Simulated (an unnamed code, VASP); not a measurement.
SnO2: VASP beside the unnamed code

```
Sn O
1.0
     4.71351    0.00000    0.00000
     0.00000    4.73668    0.00000
     0.00000    0.00000    3.18662
Sn O
2 4
Direct
  0.50000 0.50000 0.50000
  0.00000 0.00000 0.00000
  0.30409 0.30810 0.00000
  0.80409 0.19190 0.50000
  0.19591 0.80810 0.50000
  0.69591 0.69190 0.00000
```

Alike in both runs: functional LDA; k mesh 4 × 4 × 6; occupations gaussian, width 0.1 eV; no spin polarisation.

The unnamed code relaxed the structure, and its values are those at the end. VASP's run is a single point on that final structure, the one shown.

```csv
,VASP,unnamed code
version,VASP 6.6.1,unnamed code
potentials or method,"VASP PAW LDA potentials, release 64 (Sn_d, O), cutoff 520 eV","scalar-relativistic, plane waves, PAW"
valence electrons in the cell,52,52
```

```csv
,VASP,unnamed code,unnamed code less VASP
gap on the k mesh at the Fermi level (eV),1.20,1.18,-0.029
least direct gap on the mesh (eV),1.20,1.18,-0.029
pressure (GPa),1.1,-0.3,-1.39
rms of the force components (eV/Å),0.016,0.004,-0.0124
```

LDA's correlation is that of Perdew and Zunger in VASP and of Perdew and Wang (1992) in the unnamed code.

How long it took:

|  | VASP | unnamed code |
| --- | --- | --- |
| wall time | not given | 3.4 s |
| run on | 1 core | 4 threads |
| processor | AMD EPYC 7R13 (Zen 3) | Intel Xeon 6975P-C (Granite Rapids) |
| launch command | `mpirun -np 1 vasp_std > vasp.out` | `dft run input.yaml --threads 4 --pin off --max-ram 12288MiB --backend cpu --events-out ev --progress --plain --runs-dir out` |

Each run was timed once on a host shared with other jobs, which can slow it. The unnamed code's time covers its whole relaxation, of 5 steps. The unnamed code was a development build. These times show the scale of the cost.
